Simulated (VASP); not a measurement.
Here is a VASP 6.6.1 calculation.

The input INCAR:

```
SYSTEM = AcC
PREC = Accurate ; ENCUT = 520
EDIFF = 1E-6 ; ISMEAR = 0
SIGMA = 0.05 ; LREAL = .False.
LASPH = .True. ; NELM = 80
ALGO = Normal ; ISIF = 2
LWAVE = .False. ; LCHARG = .False.
GGA = PE ; NBANDS = 14
```

File KPOINTS:

```
regular mesh
0
Gamma
  6 6 6
  0 0 0
```

POSCAR

```
AcC
1.0
    0.0000000000      2.8636963912      2.8636963912
    2.8636963912      0.0000000000      2.8636963912
    2.8636963912      2.8636963912      0.0000000000
Ac C
1 1
Direct
    0.5000000000      0.5000000000      0.5000000000
    0.0000000000      0.0000000000      0.0000000000
```

Potentials or basis: VASP PAW PBE potentials, release 64 (Ac, C).

The run is started by

```console
$ cat potpaw_PBE.64/Ac/POTCAR potpaw_PBE.64/C/POTCAR > POTCAR
$ mpirun -np 1 vasp_std > vasp.out
```

Task: Predict the band gap on the k mesh.

Result: Zero (an odd number of electrons rules out a gap without spin polarisation).

Task: Predict the pressure.

Result: -3.3 GPa.

Caveat: the cell stands under tension; spin-orbit coupling is left out, which moves the levels of the heavy elements; an odd number of electrons without spin polarisation forces a metal; a magnetic or distorted state may lie lower.

Time and hardware: the PBE single point behind this (2 atoms in its input) took 15 s of wall time on one MPI rank of Intel Xeon Platinum 8488C (Sapphire Rapids). The host was shared, so the time is rough.
